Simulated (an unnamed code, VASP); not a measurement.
SnO2 in VASP and in the unnamed code

INCAR

```
SYSTEM = SnO2
ALGO = Normal
EDIFF = 1E-6
EDIFFG = -0.002
ENCUT = 520
IBRION = 2
ISIF = 2
ISMEAR = 0
LASPH = .TRUE.
LCHARG = .FALSE.
LREAL = .FALSE.
LWAVE = .FALSE.
NELM = 60
NSW = 60
PREC = Accurate
SIGMA = 0.02
```

File KPOINTS:

```
k-points
0
G
  6 6 8
  0 0 0
```

Contents of POSCAR:

```
SnO2
1.0
    4.7585535498      0.0000000000      0.0000000000
    0.0000000000      4.7585535498      0.0000000000
    0.0000000000      0.0000000000      3.2001190491
Sn O
2 4
Direct
    0.0000000000      0.0000000000      0.0000000000
    0.5000000000      0.5000000000      0.5000000000
    0.3059063674      0.3059063674      0.0000000000
    0.1940936326      0.8059063674      0.5000000000
    0.6940936326      0.6940936326      0.0000000000
    0.8059063674      0.1940936326      0.5000000000
```

Input for the unnamed code:

```yaml
crystal:
  lattice:
    - [4.7585535498, 0.0, 0.0]
    - [0.0, 4.7585535498, 0.0]
    - [0.0, 0.0, 3.2001190491]
  atoms:
    - { symbol: Sn, position: [0.0, 0.0, 0.0] }
    - { symbol: Sn, position: [0.5, 0.5, 0.5] }
    - { symbol: O, position: [0.3059063674, 0.3059063674, 0.0] }
    - { symbol: O, position: [0.1940936326, 0.8059063674, 0.5] }
    - { symbol: O, position: [0.6940936326, 0.6940936326, 0.0] }
    - { symbol: O, position: [0.8059063674, 0.1940936326, 0.5] }
basis:
  ecutwfc: 420
kpoints:
  mp_grid: { grid: [6, 6, 8] }
hamiltonian:
  xc: lda
  pseudopotentials: { kind: paw, paw: { folder: soft_1 } }
scf:
  occupations: { method: gaussian, width: 0.02 }
output:
  forces: true
  stress: true
  eigenvalues: true
relax:
  adjacent_minimum: "off"
  f_tol: 0.002
  max_steps: 40
```

Change from the starting cell: strained cell.

Alike in both runs: task relaxation of the atoms; functional LDA; k mesh 6 × 6 × 8; occupations gaussian, width 0.02 eV; no spin polarisation.

|  | VASP | unnamed code |
| --- | --- | --- |
| version | VASP 6.6.1 | unnamed code |
| potentials or method | VASP PAW LDA potentials, release 64 (Sn_d, O), cutoff 520 eV | scalar-relativistic, plane waves, PAW |
| valence electrons in the cell | 52 | 52 |

|  | VASP | unnamed code | unnamed code less VASP |
| --- | --- | --- | --- |
| gap on the k mesh at the Fermi level, each at its own relaxed structure (eV) | 1.00 | 0.98 | -0.024 |

LDA's correlation is that of Perdew and Zunger in VASP and of Perdew and Wang (1992) in the unnamed code. The unnamed code's warnings: stress scf threshold loose.

Run times:

- unnamed code: 6 s of wall time on 4 threads of an Arm Neoverse V1, started by `dft run input.yaml --threads 4 --pin off --max-ram 12288MiB --backend cpu --events-out ev --progress --plain --runs-dir out`.

Each run was timed once on a shared host, so it is rough. The unnamed code's time covers its whole relaxation, of 4 steps. The unnamed code was a development build.
